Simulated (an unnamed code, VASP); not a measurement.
**Two plane-wave programs on InP**

```xyz
2
Lattice="0.0000 2.5708 2.5708 2.5708 0.0000 2.5708 2.5708 2.5708 0.0000" Properties=species:S:1:pos:R:3 pbc="T T T"
In    0.0000    0.0000    0.0000
P     2.5708    2.5708    2.5708
```

Alike in both runs: task relaxation of cell and atoms; functional PBE; k mesh 13 × 13 × 13; occupations fermi-dirac, width 0.05 eV; no spin polarisation.

|  | VASP | unnamed code |
| --- | --- | --- |
| version | VASP 6.6.1 | unnamed code |
| potentials or method | VASP PAW PBE potentials, release 64 (In_d, P) | PAW with the unnamed code's default frozen-core files, scalar-relativistic |
| plane-wave cutoff (eV) | 600 | 420 |
| valence electrons in the cell | 18 | 18 |

The unnamed code gave:

```
relaxed volume (Å³/atom)                                     : 21.25
relaxed cell length with the largest relative difference (Å) : 3.917
```

Question: Estimate VASP's values.

Answer: Relaxed volume (Å³/atom): 21.23; relaxed cell length with the largest relative difference (Å): 3.916.

Noted on VASP's run: the volume moved by over 15 %.

Cost of the runs:

- unnamed code: 8.4 s of wall time on 1 thread of an Intel Xeon 6975P-C (Granite Rapids), started by `dft run input.yaml --threads 1 --pin off --max-ram 3584MiB --backend cpu --events-out ev --progress --plain --runs-dir out`.

Each time is that of a single run on a host shared with other jobs, which can slow it. The unnamed code's time covers its whole relaxation, of 8 steps. The unnamed code was a development build.
